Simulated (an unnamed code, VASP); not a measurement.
# AlN: VASP beside the unnamed code

```
Al N
1.0
     3.12109    0.00000    0.00000
    -1.56054    2.70294    0.00000
     0.00000    0.00000   17.50000
Al N
2 2
Direct
  0.33333 0.66667 0.25714
  0.50000 0.66667 0.56000
  0.66667 0.33333 0.25714
  0.83333 0.33333 0.56000
```

Alike in both runs: task single point; functional PBE; dispersion D3(BJ); k mesh 9 × 9 × 1; occupations gaussian, width 0.05 eV; no spin polarisation.

```csv
,VASP,unnamed code
version,VASP 6.6.1,unnamed code
potentials or method,"VASP PAW PBE potentials, release 64 (Al, N), cutoff 520 eV","scalar-relativistic, plane waves, PAW"
valence electrons in the cell,16,16
```

|  | VASP | unnamed code | unnamed code less VASP |
| --- | --- | --- | --- |
| gap on the k mesh at the Fermi level (eV) | 2.60 | 2.60 | -0.001 |
| least direct gap on the mesh (eV) | 3.33 | 3.33 | -0.003 |
| rms of the force components (eV/Å) | 0.013 | 0.013 | 0.0000 |

How long it took:

|  | VASP | unnamed code |
| --- | --- | --- |
| wall time | not given | 9.6 s |
| run on | 1 core | 1 thread |
| processor | Intel Xeon Platinum 8488C (Sapphire Rapids) | Arm Neoverse V1 |
| launch command | `mpirun -np 1 vasp_std > vasp.out` | `dft run input.yaml --threads 1 --pin off --max-ram 3072MiB --backend cpu --events-out ev --progress --plain --runs-dir out` |

Each time is that of a single run on a host shared with other jobs, which can slow it. A time includes anything else that the run computed. The unnamed code was a development build. These times show the scale of the cost.
